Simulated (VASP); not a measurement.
# Zn3SnO (Pmma) in VASP: relaxation of cell and atoms with PBE

Aim: the relaxation of cell and atoms of Zn3SnO with PBE.

Program: VASP 6.6.1. These are calculated values, not measurements. Logs are shortened: lines on timing, memory, paths and dates and some standing lists are left out, and cuts for length are marked.

## (1) The cell of the first run

The structure is orthorhombic, space group Pmma (No. 51). The conventional cell has a = 9.359 Å, b = 3.257 Å, c = 5.312 Å, α = 90.00°, β = 90.00°, γ = 90.00°. Zn (site symmetry m) has 1 Sn at 1.92 Å and 2 O at 2.14 Å within 2.5 Å. Within 2.6 Å of Zn (site symmetry mm2) lie 2 Sn at 1.98 Å. Sn (site symmetry mm2) has 4 Zn at 1.92 to 1.98 Å within 2.5 Å. Within 2.8 Å of O (site symmetry 2/m) lie 4 Zn at 2.14 Å.

The cell was built from a structure type or drawn by symmetry, and may not be a known phase.

## (2) Relaxation of cell and atoms, PBE

File INCAR:

```
SYSTEM = Zn3SnO
PREC = Accurate
ENCUT = 600
EDIFF = 1E-7
ISMEAR = 0
SIGMA = 0.15
LREAL = .FALSE.
LASPH = .TRUE.
NELM = 120
ALGO = Normal
ISIF = 3
LWAVE = .FALSE.
LCHARG = .FALSE.
GGA = PE
IBRION = 2
NSW = 36
EDIFFG = -0.08
GGA_COMPAT = .FALSE.
NELMIN = 4
```

File KPOINTS:

```
Automatic mesh
0
G
  2 4 2
  0 0 0
```

File POSCAR:

```
Zn3SnO
1.0
    9.3589083100      0.0000000000      0.0000000000
    0.0000000000      3.2573577700      0.0000000000
    0.0000000000      0.0000000000      5.3123045400
Zn Sn O
6 2 2
Direct
    0.0830000000      0.5000000000      0.2836000000
    0.9170000000      0.5000000000      0.7164000000
    0.4170000000      0.5000000000      0.2836000000
    0.5830000000      0.5000000000      0.7164000000
    0.2500000000      0.0000000000      0.8640000200
    0.7500000000      0.0000000000      0.1359999800
    0.2500000000      0.5000000000      0.0744000000
    0.7500000000      0.5000000000      0.9256000000
    0.0000000000      0.0000000000      0.5000000000
    0.5000000000      0.0000000000      0.5000000000
```

Potentials or basis: VASP PAW PBE potentials, release 64 (Zn, Sn_d, O).

Started as:

```sh
$ cat potpaw_PBE.64/Zn/POTCAR potpaw_PBE.64/Sn_d/POTCAR potpaw_PBE.64/O/POTCAR > POTCAR
$ mpirun -np 1 vasp_std > vasp.out
```

OUTCAR:

```text
SYSTEM = Zn3SnO
   PREC = Accurate
   ENCUT = 600
   EDIFF = 1E-7
   ISMEAR = 0
   LREAL = .FALSE.
   LASPH = .TRUE.
   NELM = 120
   ISIF = 3
   GGA = PE
   IBRION = 2
   NSW = 36
   EDIFFG = -0.08
   NELMIN = 4

 ion  position               nearest neighbor table
   1  0.083  0.500  0.284-   7 1.92   9 2.14   9 2.14   2 2.77
   2  0.917  0.500  0.716-   8 1.92   9 2.14   9 2.14   1 2.77
   3  0.417  0.500  0.284-   7 1.92  10 2.14  10 2.14   4 2.77
   4  0.583  0.500  0.716-   8 1.92  10 2.14  10 2.14   3 2.77
   5  0.250  0.000  0.864-   7 1.98   7 1.98
   6  0.750  0.000  0.136-   8 1.98   8 1.98
   7  0.250  0.500  0.074-   1 1.92   3 1.92   5 1.98   5 1.98
   8  0.750  0.500  0.926-   2 1.92   4 1.92   6 1.98   6 1.98
   9  0.000  0.000  0.500-   1 2.14   2 2.14   1 2.14   2 2.14
  10  0.500  0.000  0.500-   3 2.14   4 2.14   3 2.14   4 2.14

  LATTYP: Found a simple orthorhombic cell.
 ALAT       =     3.2573577700
 B/A-ratio  =     1.6308630845
 C/A-ratio  =     2.8731594657

  Lattice vectors:

 A1 = (   0.0000000000,   3.2573577700,   0.0000000000)
 A2 = (   0.0000000000,   0.0000000000,   5.3123045400)
 A3 = (   9.3589083100,   0.0000000000,   0.0000000000)

Analysis of symmetry for initial positions (statically):
=====================================================================
 Subroutine PRICEL returns:
 Original cell was already a primitive cell.

 Routine SETGRP: Setting up the symmetry group for a
 simple orthorhombic supercell.

 Subroutine GETGRP returns: Found  8 space group operations
 (whereof  4 operations were pure point group operations)
 out of a pool of  8 trial point group operations.

The static configuration has the point symmetry C_2h.
 The point group associated with its full space group is D_2h.

Analysis of symmetry for dynamics (positions and initial velocities):
=====================================================================
 Subroutine PRICEL returns:
 Original cell was already a primitive cell.

 Routine SETGRP: Setting up the symmetry group for a
 simple orthorhombic supercell.

 Subroutine GETGRP returns: Found  8 space group operations
 (whereof  4 operations were pure point group operations)
 out of a pool of  8 trial point group operations.

The dynamic configuration has the point symmetry C_2h.
 The point group associated with its full space group is D_2h.

 Subroutine INISYM returns: Found  8 space group operations
 (whereof  4 operations are pure point group operations),
 and found     1 'primitive' translations

----------------------------------------------------------------------------------------

                                     Primitive cell

  volume of cell :     161.9473

  direct lattice vectors                    reciprocal lattice vectors
     9.358908310  0.000000000  0.000000000     0.106850069  0.000000000  0.000000000
     0.000000000  3.257357770  0.000000000     0.000000000  0.306997288  0.000000000
     0.000000000  0.000000000  5.312304540     0.000000000  0.000000000  0.188242220

  length of vectors
     9.358908310  3.257357770  5.312304540     0.106850069  0.306997288  0.188242220

  position of ions in fractional coordinates (direct lattice)
     0.083000000  0.500000000  0.283600000
     0.917000000  0.500000000  0.716400000
     0.417000000  0.500000000  0.283600000
     0.583000000  0.500000000  0.716400000
     0.250000000  0.000000000  0.864000020
     0.750000000  0.000000000  0.135999980
     0.250000000  0.500000000  0.074400000
     0.750000000  0.500000000  0.925600000
     0.000000000  0.000000000  0.500000000
     0.500000000  0.000000000  0.500000000

  ion indices of the primitive-cell ions
   primitive index   ion index
                 1           1
                 2           2
                 3           3
                 4           4
                 5           5
                 6           6
                 7           7
                 8           8
                 9           9
                10          10

----------------------------------------------------------------------------------------

 KPOINTS: Automatic mesh

Automatic generation of k-mesh.
 Grid dimensions read from file:
 generate k-points for:    2    4    2

 Generating k-lattice:

  Cartesian coordinates                     Fractional coordinates (reciprocal lattice)
     0.053425035  0.000000000  0.000000000     0.500000000  0.000000000  0.000000000
     0.000000000  0.076749322  0.000000000     0.000000000  0.250000000  0.000000000
     0.000000000  0.000000000  0.094121110     0.000000000  0.000000000  0.500000000

  Length of vectors
     0.053425035  0.076749322  0.094121110

  Shift w.r.t. Gamma in fractional coordinates (k-lattice)
     0.000000000  0.000000000  0.000000000

 Subroutine IBZKPT returns following result:
 ===========================================

 Found     12 irreducible k-points:

 Following reciprocal coordinates:
            Coordinates               Weight
  0.000000  0.000000  0.000000      1.000000
  0.500000  0.000000  0.000000      1.000000
  0.000000  0.250000  0.000000      2.000000
  0.500000  0.250000  0.000000      2.000000
  0.000000  0.500000  0.000000      1.000000
  0.500000  0.500000  0.000000      1.000000
  0.000000  0.000000  0.500000      1.000000
  0.500000  0.000000  0.500000      1.000000
  0.000000  0.250000  0.500000      2.000000
  0.500000  0.250000  0.500000      2.000000
  0.000000  0.500000  0.500000      1.000000
  0.500000  0.500000  0.500000      1.000000
   k-points           NKPTS =     12   k-points in BZ     NKDIM =     12   number of bands    NBANDS=     67
   number of dos      NEDOS =    301   number of ions     NIONS =     10
   total plane-waves  NPLWV =  94080
   dimension x,y,z NGX =    80 NGY =   28 NGZ =   42
   dimension x,y,z NGXF=   160 NGYF=   56 NGZF=   84
   ions per type =               6   2   2
   NGX,Y,Z   is equivalent  to a cutoff of  14.21, 14.29, 13.14 a.u.
   NGXF,Y,Z  is equivalent  to a cutoff of  28.42, 28.58, 26.29 a.u.
 SYSTEM =  Zn3SnO
   PREC   = accura    normal or accurate (medium, high low for compatibility)
   ISTART =      0    job   : 0-new  1-cont  2-samecut
   ICHARG =      2    charge: 1-file 2-atom 10-const
   ISPIN  =      1    spin polarized calculation?
   LNONCOLLINEAR =      F non collinear calculations
   LSORBIT =      F    spin-orbit coupling
   LASPH  =      T    aspherical Exc in radial PAW
   ENCUT  =  600.0 eV  44.10 Ry    6.64 a.u.  18.69  6.51 10.61*2*pi/ulx,y,z
   NELM   =    120;   NELMIN=  4; NELMDL= -5     # of ELM steps
   EDIFF  = 0.1E-06   stopping-criterion for ELM
   LREAL  =      F    real-space projection
   EDIFFG = -.8E-01   stopping-criterion for IOM
   NSW    =     36    number of steps for IOM
   IBRION =      2    ionic relax: 0-MD 1-quasi-New 2-CG
   NFREE  =      1    steps in history (QN), initial steepest desc. (CG)
   ISIF   =      3    stress and relaxation
   ISYM   =      2    0-nonsym 1-usesym 2-fastsym
   POTIM  = 0.5000    time-step for ionic-motion
   TEBEG  =    0.0;   TEEND  =   0.0 temperature during run
   PSTRESS=    0.0 pullay stress
   NELECT =     112.0000    total number of electrons
   NUPDOWN=      -1.0000    fix difference up-down
   EMIN   =  10.00;   EMAX   =-10.00  energy-range for DOS
   EFERMI =   0.00;   METHOD = LEGACY
   ISMEAR =     0;   SIGMA  =   0.15  broadening in eV -4-tet -1-fermi 0-gaus
   EFERMI_NEDOS =   21; number of points for ismear=-14 and -15
   IALGO  =     38    algorithm
   IMIX   =      4    mixing-type and parameters
     AMIX     =   0.40;   BMIX     =  1.00
     AMIX_MAG =   1.60;   BMIX_MAG =  1.00
  volume/ion in A,a.u.               =      16.19       109.29
  Fermi-wavevector in a.u.,A,eV,Ry     =   1.447737  2.735826 28.517022  2.095942
  Thomas-Fermi vector in A             =   2.565658
   LORBIT       =      0    0 simple, 1 ext, 2 COOP (PROOUT), +10 PAW based schemes
   GGA     = PE    functional components
   LHFCALC =     F    Hartree Fock is set to
   AEXX    =    0.0000 exact exchange contribution
   IVDW    =     0    specifies the selected vdW correction
   LEPSILON=     F    determine dielectric tensor
   LRPA    =     F    only Hartree local field effects (RPA)
 conjugate gradient relaxation of ions
 non-spin polarized calculation
 Gauss-broadening in eV      SIGMA  =   0.15
  energy-cutoff  :      600.00
  volume of cell :      161.95
 maximum number of plane-waves:      5437
 NGX is ok and might be reduce to    80
   NGX = 37   NGY = 13   NGZ = 21

--------------------------------------- Ionic step        1  -------------------------------------------

 number of electron     112.0000027 magnetization

 Free energy of the ion-electron system (eV)
  ---------------------------------------------------
  ext. energy  EPLUGINS =         0.00000000
  ---------------------------------------------------
  free energy    TOTEN  =        -1.15645815 eV

  energy without entropy =       -1.13811972  energy(sigma->0) =       -1.14728893

------------------------ aborting loop because EDIFF is reached ----------------------------------------

  FORCE on cell =-STRESS in cart. coord.  units (eV):
  Direction    XX          YY          ZZ          XY          YZ          ZX
  --------------------------------------------------------------------------------------
  -------------------------------------------------------------------------------------
  Total       80.8750909     71.8175732     73.2208762      0.0000000      0.0000000      0.0000000
  in kB      800.1137722    710.5059020    724.3890652      0.0000000      0.0000000      0.0000000
  external PRESSURE =     745.0029131 kB  Pullay stress =       0.0000000 kB
[... 1810 lines left out ...]
     66       6.9735      0.00000
     67       7.9236      0.00000

[... ionic steps 4 to 33 ...]

--------------------------------------- Ionic step       34  -------------------------------------------

 number of electron     111.9999834 magnetization

------------------------ aborting loop because EDIFF is reached ----------------------------------------

  FORCE on cell =-STRESS in cart. coord.  units (eV):
  Direction    XX          YY          ZZ          XY          YZ          ZX
  --------------------------------------------------------------------------------------
  -------------------------------------------------------------------------------------
  Total        0.3838138     -0.1823506      0.7560652      0.0000000      0.0000000     -0.0000000
  in kB        3.3737461     -1.6028724      6.6458592      0.0000000      0.0000000     -0.0000000
  external PRESSURE =       2.8055777 kB  Pullay stress =       0.0000000 kB
[... 73 lines left out ...]
  energy  without entropy=      -25.8907466348  energy(sigma->0) =      -25.92126137

--------------------------------------- Ionic step       36  -------------------------------------------

 number of electron     111.9999923 magnetization

 Free energy of the ion-electron system (eV)
  ---------------------------------------------------
  ext. energy  EPLUGINS =         0.00000000
  ---------------------------------------------------
  free energy    TOTEN  =       -25.95214598 eV

  energy without entropy =      -25.89124054  energy(sigma->0) =      -25.92169326

 E-fermi :   3.9535     XC(G=0): -10.3303

 val. band max:        3.9480032348   @ k =   0.0000   0.0000   0.5000
 cond. band min:       3.9690033517   @ k =   0.5000   0.2500   0.5000
 fundamental gap:      0.0210001169
 Fermi energy:         3.9535450529

 k-point     1 :       0.0000    0.0000    0.0000
  band No.  band energies     occupation
      1     -18.1351      2.00000
      2     -18.1329      2.00000
      3     -17.7945      2.00000
      4     -17.7908      2.00000
      5     -17.7780      2.00000
      6     -17.7779      2.00000
[... 866 lines left out ...]
  FREE ENERGIE OF THE ION-ELECTRON SYSTEM (eV)
  ---------------------------------------------------
  free  energy   TOTEN  =       -25.9521459809 eV

  energy  without entropy=      -25.8912405409  energy(sigma->0) =      -25.92169326

 reached required accuracy - stopping structural energy minimisation
```

It took 47 min on 1 thread of Intel Xeon 6975P-C (Granite Rapids), shared host; peak memory 0.39 GiB.

Results:

```
Free energy                           : -25.9521 eV
Relaxed volume                        : 18.35 Å³/atom
Relaxed cell                          : a = 8.616 Å, b = 2.975 Å, c = 7.159 Å, α = 90.00°, β = 90.00°, γ = 90.00°
Space group after relaxing (to 0.1 Å) : Pmma (No. 51)
Energy gained by relaxing             : 2479.6 meV/atom
Ionic steps                           : 36
Pressure after relaxing               : -0.2 GPa
Largest force after relaxing          : 0.074 eV/Å
Band gap on the k mesh                : zero (bands 56 and 57 overlap by 0.63 eV)
```

Forces on the atoms (eV/Å):
```
Zn  -0.032  0.000  0.049
Zn   0.032  0.000 -0.049
Zn   0.032  0.000  0.049
Zn  -0.032  0.000 -0.049
Zn   0.000  0.000 -0.074
Zn   0.000  0.000  0.074
Sn   0.000  0.000 -0.021
Sn   0.000  0.000  0.021
O    0.000  0.000  0.000
O    0.000  0.000  0.000
```

The path:
```csv
step,energy change (eV),largest force (eV/Å),pressure (GPa),volume (Å³)
1,0.0000,16.2416,74.50,161.95
2,-11.0762,8.6003,-3.65,410.21
3,-21.8529,2.4503,-0.85,250.52
4,-21.9987,2.2959,-0.21,245.60
5,-22.2134,2.1737,2.54,229.58
6,-22.2127,2.0875,2.22,231.09
7,-22.9345,0.3517,-3.08,243.56
8,-22.9487,0.5113,-2.60,241.88
9,-23.1759,0.5444,-1.52,232.02
10,-23.2909,0.7389,0.02,221.61
11,-23.2962,0.8604,0.51,218.84
12,-23.4648,0.7248,0.69,214.80
13,-23.6242,1.0920,1.04,207.48
14,-23.6678,1.6792,2.96,192.27
15,-23.7166,1.6711,2.91,191.73
16,-23.8508,1.5885,2.86,190.04
17,-24.0337,1.6007,3.06,186.45
18,-24.0290,1.5263,4.94,178.50
19,-24.2366,1.1230,2.90,181.19
20,-24.4710,0.6043,-2.00,189.34
21,-24.5255,0.5599,-1.69,187.87
22,-24.6501,0.3863,-0.61,183.47
23,-24.6290,0.4871,2.35,174.66
24,-24.6956,0.1358,0.39,179.97
25,-24.6975,0.1069,0.67,179.07
26,-24.7060,0.1344,0.28,180.04
27,-24.7091,0.1684,-0.17,181.22
28,-24.7147,0.1330,-0.09,181.26
29,-24.7229,0.1700,0.16,181.40
30,-24.7290,0.1754,0.11,181.73
31,-24.7454,0.1783,-0.06,182.70
32,-24.7622,0.2235,-0.43,184.62
33,-24.7750,0.1651,-0.24,184.03
34,-24.7912,0.0946,0.28,182.27
35,-24.7953,0.0806,-0.08,183.12
36,-24.7957,0.0744,-0.24,183.49
```

Final structure:
```xyz
10
Lattice="8.6160 0.0000 0.0000 0.0000 2.9749 0.0000 0.0000 0.0000 7.1587" Properties=species:S:1:pos:R:3 pbc="T T T"
Zn    0.1260    1.4875    2.0697
Zn    8.4900    1.4875    5.0890
Zn    4.1820    1.4875    2.0697
Zn    4.4339    1.4875    5.0890
Zn    2.1540    2.9749    4.6429
Zn    6.4620    0.0000    2.5158
Sn    2.1540    1.4875    0.2889
Sn    6.4620    1.4875    6.8697
O     0.0000    0.0000    3.5793
O     4.3080    0.0000    3.5793
```

Levels at points of the mesh, in eV from the Fermi level:
| k point | band 52 | band 53 | band 54 | band 55 | band 56 | band 57 | band 58 | band 59 | band 60 | band 61 |
| --- | --- | --- | --- | --- | --- | --- | --- | --- | --- | --- |
| (0.00, 0.00, 0.00) | -2.88 | -2.82 | -2.77 | -1.26 | -0.15 | 0.04 | 0.22 | 0.30 | 2.37 | 3.46 |
| (0.50, 0.00, 0.00) | -3.29 | -2.79 | -2.79 | -1.59 | -1.59 | 0.15 | 0.15 | 2.39 | 2.39 | 3.68 |
| (0.00, 0.50, 0.00) | -3.08 | -2.45 | -1.81 | -0.90 | -0.07 | -0.03 | 0.67 | 0.68 | 0.81 | 1.64 |
| (0.50, 0.50, 0.00) | -3.46 | -1.98 | -1.98 | -0.51 | -0.51 | 0.37 | 0.37 | 1.12 | 1.12 | 1.94 |
| (0.00, 0.00, 0.50) | -2.82 | -2.76 | -2.54 | -1.29 | -0.92 | -0.01 | 0.73 | 1.39 | 2.38 | 2.49 |
| (0.50, 0.00, 0.50) | -2.95 | -2.79 | -2.79 | -0.56 | -0.56 | -0.47 | -0.47 | 1.35 | 1.35 | 3.97 |
| (0.00, 0.50, 0.50) | -2.99 | -2.20 | -1.97 | -1.48 | -1.19 | 0.85 | 1.04 | 1.20 | 1.62 | 2.09 |
| (0.50, 0.50, 0.50) | -3.08 | -1.69 | -1.69 | -0.65 | -0.65 | -0.39 | -0.39 | 1.40 | 1.40 | 2.81 |

Caveat: the k points lie up to 0.53 Å⁻¹ apart in the final cell, too coarse for converged energies and pressures of a metal; semilocal functionals underestimate gaps, so a narrow gap can read as zero; a cell axis changed by over 15 % at a fixed basis, so the end point is rough; spin-orbit coupling is left out, which moves the levels of the heavy elements; the relaxation stopped at a loose force limit of 0.08 eV/Å, so its end isn't a converged minimum.
